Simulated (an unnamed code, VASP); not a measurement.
**MnS: VASP beside the unnamed code**

```xyz
2
Lattice="0.0000 2.5693 2.5693 2.5693 0.0000 2.5693 2.5693 2.5693 0.0000" Properties=species:S:1:pos:R:3 pbc="T T T"
Mn    0.0000    0.0000    0.0000
S     2.5693    2.5693    2.5693
```

Alike in both runs: task single point; functional r2SCAN; k mesh 9 × 9 × 9; occupations fermi-dirac, width 0.05 eV; collinear spin.

|  | VASP | unnamed code |
| --- | --- | --- |
| version | VASP 6.6.1 | unnamed code |
| potentials or method | VASP PAW PBE potentials, release 64 (Mn_pv, S) | unnamed-code PAW |
| plane-wave cutoff (eV) | 520 | 500 |
| valence electrons in the cell | 19 | 21 |

The unnamed code gave:

```
gap on the k mesh at the Fermi level (eV)                     : none
pressure (GPa)                                                : 3.5
net moment per atom (μB)                                      : 2.46
size of the moment on the site where the two differ most (μB) : 4.39
```

Estimate VASP's values.

gap on the k mesh at the Fermi level (eV): none; pressure (GPa): 3.5; net moment per atom (μB): 2.46; size of the moment on the site where the two differ most (μB): 4.45.

VASP's potentials were made for PBE, not for r2SCAN. Site moments also hang on the region over which each program counts them. A gap of «none» marks a metal or a gap that the smearing closes. VASP's potentials hold 19 valence electrons a cell and the unnamed code's 21, so a difference there can come from the potentials and not from the codes.

Noted on the unnamed code's run: the magnetic or orbital state may not be the lowest.

How long it took:

- unnamed code: 5.9 s of wall time on 2 threads of an Arm Neoverse V1, started by `dft run input.yaml --threads 2 --pin off --max-ram 5632MiB --backend cpu --events-out ev --progress --plain --runs-dir out`.

Each time is that of a single run on a host shared with other jobs, which can slow it. A time includes anything else that the run computed. The unnamed code was a development build. These times show the scale of the cost.
